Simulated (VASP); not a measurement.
Crystal: Pb.

```
Pb
1.0
     0.00000    2.47502    2.47502
     2.47502    0.00000    2.47502
     2.47502    2.47502    0.00000
Pb
1
Direct
  0.00000 0.00000 0.00000
```

Base run:

* Program: VASP 6.6.1
* Functional: PBE
* Potentials or basis: VASP PAW PBE potentials, release 64 (Pb_d)
* Cutoff: 500 eV
* k mesh: 8 × 8 × 8
* Occupations: gaussian, width 0.1 eV
* Spin: no spin polarisation

Its results: band gap on the k mesh zero (bands 7 and 8 overlap by 8.79 eV); pressure 2.6 GPa.

**Question.** The run is repeated on the same cell with these changes: k mesh from 8 × 8 × 8 to 6 × 6 × 6. What comes out?

**Answer.** Band gap on the k mesh zero (bands 7 and 8 overlap by 8.96 eV); pressure 3.2 GPa.

Caveats: some runs use coarse meshes; spin-orbit coupling is left out, which moves the levels of the heavy elements.

Run times: of two timed runs behind this (PBE single point), the shorter needed 7.3 s of wall time and the longer 12 s, on one MPI rank of Intel Xeon (Emerald Rapids). Launch command: `mpirun -np 1 vasp_std > vasp.out`. The hosts were shared with other jobs.
